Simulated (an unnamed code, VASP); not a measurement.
## ScRu3: VASP beside the unnamed code

```
Sc Ru
1.0
     3.86790    0.00000    0.00000
     0.00000    3.86790    0.00000
     0.00000    0.00000    3.86790
Sc Ru
1 3
Direct
  0.00000 0.00000 0.00000
  0.00000 0.50000 0.50000
  0.50000 0.00000 0.50000
  0.50000 0.50000 0.00000
```

Alike in both runs: functional revPBE; dispersion D3(BJ); k mesh 6 × 6 × 6; no spin polarisation.

The unnamed code relaxed the structure, and its values are those at the end. VASP's run is a single point on that final structure, the one shown.

```csv
,VASP,unnamed code
version,VASP 6.6.1,unnamed code
potentials or method,"VASP PAW PBE potentials, release 64 (Sc_sv, Ru_pv), cutoff 520 eV","plane waves, PAW"
occupations,"fermi-dirac, width 0.1 eV",fermi-dirac
valence electrons in the cell,53,59
```

The unnamed code gave:

| Property | Result |
| --- | --- |
| pressure (GPa) | 0.0 |

**Question.** What did VASP give for the same quantities?

**Answer.** Pressure (GPa): 0.3.

VASP's potentials were made for PBE, not for revPBE. VASP's potentials hold 53 valence electrons a cell and the unnamed code's 59, so a difference there can come from the potentials and not from the codes. The unnamed code's warnings: stress scf threshold loose.
